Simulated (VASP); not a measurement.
Write the native input for VASP 6.6.1 that does the following.

```yaml
Task: single point
Functional: PBE
Potentials_or_basis: VASP PAW PBE potentials, release 64 (Sr_sv, I)
Cutoff: 520 eV
k_mesh: 4 × 4 × 2
Occupations: gaussian, width 0.1 eV
Spin: no spin polarisation
Dipole_correction: no
Further_INCAR_settings: ALGO = Fast; EDIFF = 1e-06; NBANDS = 41
```

The structure of Sr5I2 lies in POSCAR:

```
Sr5I2
1.0
    6.1046721300      0.0000000000      0.0000000000
    0.0000000000      6.1046721300      0.0000000000
    0.0000000000      0.0000000000      7.5497236800
Sr I
5 2
Direct
    0.0000000000      0.5000000000      0.2585960400
    0.5000000000      0.0000000000      0.7414039600
    0.0000000000      0.5000000000      0.7414039600
    0.5000000000      0.0000000000      0.2585960400
    0.5000000000      0.5000000000      0.5000000000
    0.5000000000      0.5000000000      0.7723350100
    0.5000000000      0.5000000000      0.2276649900
```

The cell was generated, and may not be a known phase.

The input as run:

INCAR

```
SYSTEM = Sr5I2
PREC = Accurate ; ENCUT = 520
EDIFF = 1E-6 ; ISMEAR = 0
SIGMA = 0.1 ; LREAL = .FALSE.
LASPH = .TRUE. ; NELM = 100
ALGO = Fast ; ISIF = 2
LWAVE = .FALSE. ; LCHARG = .TRUE.
GGA = PE ; LELF = .TRUE.
LVHAR = .TRUE. ; NBANDS = 41
```

KPOINTS

```
Automatic mesh
0
G
  4 4 2
  0 0 0
```

Potentials or basis: VASP PAW PBE potentials, release 64 (Sr_sv, I).

The run is started by

```sh
$ cat potpaw_PBE.64/Sr_sv/POTCAR potpaw_PBE.64/I/POTCAR > POTCAR
$ mpirun -np 1 vasp_std > vasp.out
```

It gave:

The pressure is 25.1 GPa, the largest force is 23.468 eV/Å and the band gap on the k mesh is zero (bands 32 and 33 overlap by 0.11 eV).

Caveat: the k points lie up to 0.42 Å⁻¹ apart; spin-orbit coupling is left out, which moves the levels of the heavy elements; forces of over 1 eV/Å act on the atoms, so gaps and moduli don't describe the material at rest.

Run time: 11 min on 1 thread of Oxide Virtual Turin-like Processor (shared host), peak memory 0.36 GiB.
